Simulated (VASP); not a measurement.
# In (Pm-3n) in VASP: relaxation of cell and atoms with r2SCAN

Aim: the relaxation of cell and atoms of In with r2SCAN.

Everything below comes from runs of VASP 6.6.1. Logs are shortened: lines on timing, memory, paths and dates and some standing lists are left out, and cuts for length are marked.

### 1 The cell of the first run

It takes space group Pm-3n (No. 223, cubic). Conventional cell: a = 5.981 Å, b = 5.981 Å, c = 5.981 Å, α = 90.00°, β = 90.00°, γ = 90.00°. Within 4.4 Å of In (site symmetry m-3) lie 12 In at 3.34 Å. In (site symmetry -4m2) has 14 In at 2.99 to 3.66 Å within 3.9 Å.

### 2 Relaxation of cell and atoms, r2SCAN

POSCAR

```
In
1.0
    5.9813309806      0.0000000000      0.0000000000
    0.0000000000      5.9813309806      0.0000000000
    0.0000000000      0.0000000000      5.9813309806
In
8
Direct
    0.5000000000      0.5000000000      0.5000000000
    0.0000000000      0.0000000000      0.0000000000
    0.2500000000      0.0000000000      0.5000000000
    0.5000000000      0.2500000000      0.0000000000
    0.5000000000      0.7500000000      0.0000000000
    0.7500000000      0.0000000000      0.5000000000
    0.0000000000      0.5000000000      0.7500000000
    0.0000000000      0.5000000000      0.2500000000
```

INCAR.step1

```
PREC     = Accurate       # precision mode
ENCUT    = 550            # plane-wave cutoff, eV
ISMEAR   = 0              # smearing method
SIGMA    = 0.1            # smearing width, eV
LREAL    = F              # projectors in reciprocal space
LASPH    = T              # aspherical terms in the spheres
NELM     = 120            # most SCF steps
GGA      = PE             # functional
ALGO     = Normal         # electronic algorithm
EDIFF    = 1E-5           # SCF threshold, eV
LWAVE    = T              # write WAVECAR
LCHARG   = F              # write CHGCAR
GGA_COMPAT= F            
IBRION   = 2              # ionic algorithm
ISIF     = 3              # what is computed and relaxed
EDIFFG   = -0.005         # ionic threshold
NELMIN   = 4            
NSW      = 100            # ionic steps
KPAR     = 4
```

INCAR.step2

```
PREC     = Accurate       # precision mode
ENCUT    = 550            # plane-wave cutoff, eV
EDIFF    = 1E-7           # SCF threshold, eV
ISMEAR   = 0              # smearing method
SIGMA    = 0.1            # smearing width, eV
LREAL    = F              # projectors in reciprocal space
LASPH    = T              # aspherical terms in the spheres
NELM     = 120            # most SCF steps
ALGO     = Normal         # electronic algorithm
ISIF     = 3              # what is computed and relaxed
LWAVE    = F              # write WAVECAR
LCHARG   = F              # write CHGCAR
METAGGA  = R2SCAN         # meta-GGA
LMIXTAU  = T            
IBRION   = 2              # ionic algorithm
NSW      = 100            # ionic steps
EDIFFG   = -0.01          # ionic threshold
ISTART   = 1            
GGA_COMPAT= F            
NELMIN   = 4            
KPAR     = 4
```

KPOINTS

```
regular mesh
0
Gamma
  6 6 6
```

Potentials or basis: VASP PAW PBE potentials, release 64 (In_d).

On the command line:

```
cat potpaw_PBE.64/In_d/POTCAR > POTCAR
cp INCAR.step1 INCAR
mpirun -np 4 vasp_std > vasp.out
cp INCAR.step2 INCAR
mpirun -np 4 vasp_std > vasp.out
```

OUTCAR:

```text
PREC = Accurate
   ENCUT = 550
   EDIFF = 1E-7
   ISMEAR = 0
   LREAL = F
   LASPH = T
   NELM = 120
   ISIF = 3
   METAGGA = R2SCAN
   IBRION = 2
   NSW = 100
   EDIFFG = -0.01
   ISTART = 1
   NELMIN = 4

 ion  position               nearest neighbor table
   1  0.500  0.500  0.500-   3 3.34   4 3.34   5 3.34   6 3.34   7 3.34   8 3.34   4 3.34   5 3.34
                             3 3.34   6 3.34   7 3.34   8 3.34
   2  0.000  0.000  0.000-   3 3.34   4 3.34   5 3.34   6 3.34   7 3.34   8 3.34   3 3.34   6 3.34
                             7 3.34   8 3.34   4 3.34   5 3.34
   3  0.250  0.000  0.500-   6 2.99   6 2.99   1 3.34   2 3.34   1 3.34   2 3.34   8 3.66   7 3.66
                             8 3.66   7 3.66   4 3.66   5 3.66   4 3.66   5 3.66
   4  0.500  0.250  0.000-   5 2.99   5 2.99   1 3.34   1 3.34   2 3.34   2 3.34   8 3.66   7 3.66
                             7 3.66   8 3.66   6 3.66   3 3.66   3 3.66   6 3.66
   5  0.500  0.750  0.000-   4 2.99   4 2.99   1 3.34   1 3.34   2 3.34   2 3.34   8 3.66   7 3.66
                             7 3.66   8 3.66   6 3.66   3 3.66   3 3.66   6 3.66
   6  0.750  0.000  0.500-   3 2.99   3 2.99   1 3.34   2 3.34   1 3.34   2 3.34   8 3.66   7 3.66
                             8 3.66   7 3.66   5 3.66   4 3.66   4 3.66   5 3.66
   7  0.000  0.500  0.750-   8 2.99   8 2.99   1 3.34   2 3.34   2 3.34   1 3.34   3 3.66   4 3.66
                             5 3.66   3 3.66   6 3.66   6 3.66   4 3.66   5 3.66
   8  0.000  0.500  0.250-   7 2.99   7 2.99   1 3.34   2 3.34   2 3.34   1 3.34   3 3.66   4 3.66
                             5 3.66   3 3.66   6 3.66   6 3.66   4 3.66   5 3.66

  LATTYP: Found a simple cubic cell.
 ALAT       =     5.9813309806

  Lattice vectors:

 A1 = (   5.9813309806,   0.0000000000,   0.0000000000)
 A2 = (   0.0000000000,   5.9813309806,   0.0000000000)
 A3 = (   0.0000000000,   0.0000000000,   5.9813309806)

Analysis of symmetry for initial positions (statically):
=====================================================================
 Subroutine PRICEL returns:
 Original cell was already a primitive cell.

 Routine SETGRP: Setting up the symmetry group for a
 simple cubic supercell.

 Subroutine GETGRP returns: Found 48 space group operations
 (whereof 24 operations were pure point group operations)
 out of a pool of 48 trial point group operations.

The static configuration has the point symmetry T_h .
 The point group associated with its full space group is O_h .

Analysis of symmetry for dynamics (positions and initial velocities):
=====================================================================
 Subroutine PRICEL returns:
 Original cell was already a primitive cell.

 Routine SETGRP: Setting up the symmetry group for a
 simple cubic supercell.

 Subroutine GETGRP returns: Found 48 space group operations
 (whereof 24 operations were pure point group operations)
 out of a pool of 48 trial point group operations.

The dynamic configuration has the point symmetry T_h .
 The point group associated with its full space group is O_h .

 Subroutine INISYM returns: Found 48 space group operations
 (whereof 24 operations are pure point group operations),
 and found     1 'primitive' translations

----------------------------------------------------------------------------------------

                                     Primitive cell

  volume of cell :     213.9900

  direct lattice vectors                    reciprocal lattice vectors
     5.981330981  0.000000000  0.000000000     0.167186869  0.000000000  0.000000000
     0.000000000  5.981330981  0.000000000     0.000000000  0.167186869  0.000000000
     0.000000000  0.000000000  5.981330981     0.000000000  0.000000000  0.167186869

  length of vectors
     5.981330981  5.981330981  5.981330981     0.167186869  0.167186869  0.167186869

  position of ions in fractional coordinates (direct lattice)
     0.500000000  0.500000000  0.500000000
     0.000000000  0.000000000  0.000000000
     0.250000000  0.000000000  0.500000000
     0.500000000  0.250000000  0.000000000
     0.500000000  0.750000000  0.000000000
     0.750000000  0.000000000  0.500000000
[... 93 lines left out ...]
   EMIN   =  10.00;   EMAX   =-10.00  energy-range for DOS
   EFERMI =   0.00;   METHOD = LEGACY
   ISMEAR =     0;   SIGMA  =   0.10  broadening in eV -4-tet -1-fermi 0-gaus
   EFERMI_NEDOS =   21; number of points for ismear=-14 and -15
   IALGO  =     38    algorithm
   IMIX   =      4    mixing-type and parameters
     AMIX     =   0.40;   BMIX     =  1.00
     AMIX_MAG =   1.60;   BMIX_MAG =  1.00
  volume/ion in A,a.u.               =      26.75       180.51
  Fermi-wavevector in a.u.,A,eV,Ry     =   1.287127  2.432318 22.540721  1.656696
  Thomas-Fermi vector in A             =   2.419160
   LORBIT       =      0    0 simple, 1 ext, 2 COOP (PROOUT), +10 PAW based schemes
   METAGGA = R2SCAN    functional components
   LHFCALC =     F    Hartree Fock is set to
   AEXX    =    0.0000 exact exchange contribution
   IVDW    =     0    specifies the selected vdW correction
   LEPSILON=     F    determine dielectric tensor
   LRPA    =     F    only Hartree local field effects (RPA)
 conjugate gradient relaxation of ions
 non-spin polarized calculation
 Gauss-broadening in eV      SIGMA  =   0.10
  energy-cutoff  :      550.00
  volume of cell :      213.99
 maximum number of plane-waves:      6311
 NGX is ok and might be reduce to    48

--------------------------------------- Ionic step        1  -------------------------------------------

 number of electron     104.0000088 magnetization

 Free energy of the ion-electron system (eV)
  ---------------------------------------------------
  ext. energy  EPLUGINS =         0.00000000
  ---------------------------------------------------
  free energy    TOTEN  =      -180.20517757 eV

  energy without entropy =     -180.17458424  energy(sigma->0) =     -180.18988090

------------------------ aborting loop because EDIFF is reached ----------------------------------------

  FORCE on cell =-STRESS in cart. coord.  units (eV):
  Direction    XX          YY          ZZ          XY          YZ          ZX
  --------------------------------------------------------------------------------------
  -------------------------------------------------------------------------------------
  Total        0.6174052      0.6174052      0.6174052      0.0000000     -0.0000000     -0.0000000
  in kB        4.6226108      4.6226108      4.6226108      0.0000000     -0.0000000     -0.0000000
  external PRESSURE =       4.6226108 kB  Pullay stress =       0.0000000 kB

 VOLUME and BASIS-vectors are now :
 -----------------------------------------------------------------------------
  energy-cutoff  :      550.00
  volume of cell :      213.99
      direct lattice vectors                 reciprocal lattice vectors
     5.981330981  0.000000000  0.000000000     0.167186869  0.000000000  0.000000000
     0.000000000  5.981330981  0.000000000     0.000000000  0.167186869  0.000000000
     0.000000000  0.000000000  5.981330981     0.000000000  0.000000000  0.167186869

 POSITION                                       TOTAL-FORCE (eV/Angst)
 -----------------------------------------------------------------------------------
      2.99067      2.99067      2.99067        -0.000000     -0.000000     -0.000000
      0.00000      0.00000      0.00000        -0.000000     -0.000000     -0.000000
      1.49533      0.00000      2.99067        -0.000000      0.000000      0.000000
      2.99067      1.49533      0.00000         0.000000     -0.000000     -0.000000
      2.99067      4.48600      0.00000         0.000000      0.000000      0.000000
      4.48600      0.00000      2.99067         0.000000     -0.000000      0.000000
      0.00000      2.99067      4.48600         0.000000     -0.000000      0.000000
      0.00000      2.99067      1.49533        -0.000000      0.000000     -0.000000
 -----------------------------------------------------------------------------------
    total drift:                                0.000000     -0.000000      0.000000

  FREE ENERGIE OF THE ION-ELECTRON SYSTEM (eV)
  ---------------------------------------------------
  free  energy   TOTEN  =      -180.2051775683 eV

  energy  without entropy=     -180.1745842399  energy(sigma->0) =     -180.18988090

--------------------------------------- Ionic step        2  -------------------------------------------

 number of electron     104.0000110 magnetization

 Free energy of the ion-electron system (eV)
  ---------------------------------------------------
  ext. energy  EPLUGINS =         0.00000000
  ---------------------------------------------------
  free energy    TOTEN  =      -180.20858229 eV

  energy without entropy =     -180.17801144  energy(sigma->0) =     -180.19329686

 E-fermi :   7.0847     XC(G=0): -10.8808

 val. band max:        7.0511825582   @ k =   0.3333   0.3333   0.3333
 cond. band min:       7.0952141695   @ k =   0.1667   0.0000   0.0000
 fundamental gap:      0.0440316113
 Fermi energy:         7.0846568383

 k-point     1 :       0.0000    0.0000    0.0000
  band No.  band energies     occupation
      1      -8.3900      2.00000
      2      -8.3878      2.00000
      3      -8.3878      2.00000
      4      -8.1941      2.00000
      5      -8.1941      2.00000
      6      -8.1941      2.00000
[... 1289 lines left out ...]
     61      10.9129      0.00000
     62      10.9129      0.00000

------------------------ aborting loop because EDIFF is reached ----------------------------------------

  FORCE on cell =-STRESS in cart. coord.  units (eV):
  Direction    XX          YY          ZZ          XY          YZ          ZX
  --------------------------------------------------------------------------------------
  -------------------------------------------------------------------------------------
  Total       -0.0026314     -0.0026314     -0.0026314     -0.0000000      0.0000000     -0.0000000
  in kB       -0.0194831     -0.0194831     -0.0194831     -0.0000000      0.0000000     -0.0000000
  external PRESSURE =      -0.0194831 kB  Pullay stress =       0.0000000 kB

 VOLUME and BASIS-vectors are now :
 -----------------------------------------------------------------------------
  energy-cutoff  :      550.00
  volume of cell :      216.39
      direct lattice vectors                 reciprocal lattice vectors
     6.003600420  0.000000000 -0.000000000     0.166566715  0.000000000  0.000000000
     0.000000000  6.003600420 -0.000000000    -0.000000000  0.166566715  0.000000000
    -0.000000000 -0.000000000  6.003600420     0.000000000  0.000000000  0.166566715

 POSITION                                       TOTAL-FORCE (eV/Angst)
 -----------------------------------------------------------------------------------
      3.00180      3.00180      3.00180        -0.000000      0.000000      0.000000
      6.00360      6.00360      6.00360        -0.000000      0.000000      0.000000
      1.50090      0.00000      3.00180        -0.000000      0.000000     -0.000000
      3.00180      1.50090      6.00360         0.000000      0.000000     -0.000000
      3.00180      4.50270     -0.00000        -0.000000      0.000000      0.000000
      4.50270      6.00360      3.00180         0.000000      0.000000     -0.000000
     -0.00000      3.00180      4.50270         0.000000     -0.000000      0.000000
      6.00360      3.00180      1.50090        -0.000000     -0.000000      0.000000
 -----------------------------------------------------------------------------------
    total drift:                                0.000000     -0.000000     -0.000000

  FREE ENERGIE OF THE ION-ELECTRON SYSTEM (eV)
  ---------------------------------------------------
  free  energy   TOTEN  =      -180.2085822905 eV

  energy  without entropy=     -180.1780114392  energy(sigma->0) =     -180.19329686

 reached required accuracy - stopping structural energy minimisation
```

It took 32 min on 4 MPI ranks of Oxide Virtual Turin-like, shared host; peak memory 0.48 GiB.

What came out:

```yaml
Free_energy: -180.2086 eV
Relaxed_volume: 27.05 Å³/atom
Relaxed_cell: a = 6.004 Å, b = 6.004 Å, c = 6.004 Å, α = 90.00°, β = 90.00°, γ = 90.00°
Space_group_after_relaxing_to_0.1_Å: Pm-3n (No. 223)
Energy_gained_by_relaxing: 0.4 meV/atom
Ionic_steps: 2
Pressure_after_relaxing: 0.0 GPa
Band_gap_on_the_k_mesh: zero (bands 52 and 53 overlap by 3.09 eV)
```

Step by step:
```
step  energy change (eV)  largest force (eV/Å)  pressure (GPa)  volume (Å³)
   1              0.0000                0.0000            0.46       213.99
   2             -0.0034                0.0000            0.00       216.39
```

Final structure:
```
CELL_PARAMETERS angstrom
6.00360 0.00000 0.00000
0.00000 6.00360 0.00000
0.00000 0.00000 6.00360
ATOMIC_POSITIONS crystal
In 0.50000 0.50000 0.50000
In 0.00000 0.00000 0.00000
In 0.25000 0.00000 0.50000
In 0.50000 0.25000 0.00000
In 0.50000 0.75000 0.00000
In 0.75000 0.00000 0.50000
In 0.00000 0.50000 0.75000
In 0.00000 0.50000 0.25000
```

Caveat: the PAW data sets were made with another functional, which shifts forces and pressure a little; spin-orbit coupling is left out, which moves the levels of the heavy elements.

The gap in the log of VASP goes by the Fermi energy; the results here count the filled bands.